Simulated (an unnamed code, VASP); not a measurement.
## Two plane-wave programs on Bi

```
CELL_PARAMETERS angstrom
4.47092 0.00000 0.00000
-2.23546 3.87193 0.00000
0.00000 0.00000 11.82900
ATOMIC_POSITIONS crystal
Bi 0.33333 0.66667 0.25000
Bi 0.66667 0.33333 0.75000
```

Change from the starting cell: strain -0.015 along x and y, +0.000 along z, atoms carried along.

Alike in both runs: task single point; functional r2SCAN; k mesh 12 × 12 × 4; occupations gaussian, width 0.15 eV; no spin polarisation.

|  | VASP | unnamed code |
| --- | --- | --- |
| version | VASP 6.6.1 | unnamed code |
| potentials or method | VASP PAW PBE potentials, release 64 (Bi_d) | scalar-relativistic, plane waves, PAW |
| plane-wave cutoff (eV) | 520 | 500 |
| valence electrons in the cell | 30 | 30 |

|  | VASP | unnamed code | unnamed code less VASP |
| --- | --- | --- | --- |
| gap on the k mesh at the Fermi level (eV) | none | none | - |
| pressure (GPa) | -3.7 | -3.7 | +0.02 |
| traceless stress, the component that is largest in VASP (GPa) | 3.22 | 3.22 | -0.001 |

VASP's potentials were made for PBE, not for r2SCAN. A gap of «none» marks a metal or a gap that the smearing closes.

Spin-orbit coupling is off throughout.

Run times:

- unnamed code: 34 s of wall time on 1 thread of an Arm Neoverse V2, started by `dft run input.yaml --threads 1 --pin off --max-ram 2560MiB --backend cpu --events-out ev --progress --plain --runs-dir out`.

Each run was timed once on a shared host, so it is rough. A time includes anything else that the run computed. The unnamed code was a development build.
